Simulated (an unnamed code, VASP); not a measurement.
# One calculation of TeAu2S3, two programs

```
Te S Au
1.0
     0.00000    4.82447    3.46183
     4.09349    0.00000    3.46183
     4.09349    4.82447    0.00000
Te S Au
1 3 2
Direct
  0.50000 0.50000 0.50000
  0.18352 0.81648 0.81648
  0.81648 0.18352 0.18352
  0.25000 0.25000 0.25000
  0.78954 0.21046 0.78954
  0.21046 0.78954 0.21046
```

Alike in both runs: functional PBE; k mesh 3 × 3 × 3; occupations gaussian, width 0.15 eV; no spin polarisation.

The unnamed code relaxed the structure, and its values are those at the end. VASP's run is a single point on that final structure, the one shown.

|  | VASP | unnamed code |
| --- | --- | --- |
| version | VASP 6.6.1 | unnamed code |
| potentials or method | VASP PAW PBE potentials, release 64 (Te, S, Au), cutoff 500 eV | scalar-relativistic, plane waves, PAW |
| valence electrons in the cell | 46 | 72 |

```csv
,VASP,unnamed code,unnamed code less VASP
gap on the k mesh at the Fermi level (eV),none,none,-
pressure (GPa),-0.1,0.0,+0.14
```

A gap of «none» marks a metal or a gap that the smearing closes. The functional is the same, so the differences come from potentials, cutoffs and numerics. VASP's potentials hold 46 valence electrons a cell and the unnamed code's 72, so a difference there can come from the potentials and not from the codes.

The k mesh is coarse, so the values compare programs but aren't converged. Spin-orbit coupling is off throughout.

Cost of the runs:

|  | unnamed code | VASP |
| --- | --- | --- |
| wall time | 118 s | not given |
| run on | 1 thread | 1 core |
| processor | Arm Neoverse V1 | Intel Xeon 8259CL |
| launch command | `dft run input.yaml --threads 1 --pin off --max-ram 2560MiB --backend cpu --events-out ev --progress --plain --runs-dir out` | `mpirun -np 1 vasp_std > vasp.out` |

Each run was timed once on a shared host, so it is rough. The unnamed code's time covers its whole relaxation, of 17 steps. The unnamed code was a development build. These times show the scale of the cost.
